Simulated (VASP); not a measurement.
C: single point with PBE+D3(BJ)

The system is C, a slab with vacuum.

```
C
1.0
     2.66300    0.00000    0.00000
    -1.33150    2.30623    0.00000
     0.00000    0.00000   28.00000
C
2
Direct
  0.33333 0.66667 0.51786
  0.66667 0.33333 0.48214
```

| Quantity | Value |
| --- | --- |
| Program | VASP 6.6.1 |
| Task | single point |
| Functional | PBE |
| Dispersion | D3(BJ) |
| Potentials or basis | VASP PAW PBE potentials, release 64 (C) |
| Cutoff | 520 eV |
| k mesh | 21 × 21 × 1 |
| Occupations | gaussian, width 0.1 eV |
| Spin | no spin polarisation |
| Dipole correction | yes |
| Further INCAR settings | ALGO = Normal; EDIFF = 1e-06; NBANDS = 11; NELMDL = -8 |

| Property | Result |
| --- | --- |
| Largest force | 8.303 eV/Å |
| Band gap on the k mesh | zero (bands 4 and 5 overlap by 2.31 eV) |
| Dispersion energy per atom | -0.082 eV |

Forces on the atoms (eV/Å):
```
C    0.000  0.000 -8.303
C    0.000  0.000  8.303
```

Levels at points of the mesh, in eV from the Fermi level:
| k point | band 2 | band 3 | band 4 | band 5 | band 6 | band 7 |
| --- | --- | --- | --- | --- | --- | --- |
| (0.00, 0.00, 0.00) | -6.09 | -0.01 | 1.59 | 1.59 | 5.50 | 5.69 |

Wall time 4 min on 1 thread of Intel(R) Xeon(R) Processor (Emerald Rapids), on a shared host, peak memory 0.3 GiB.
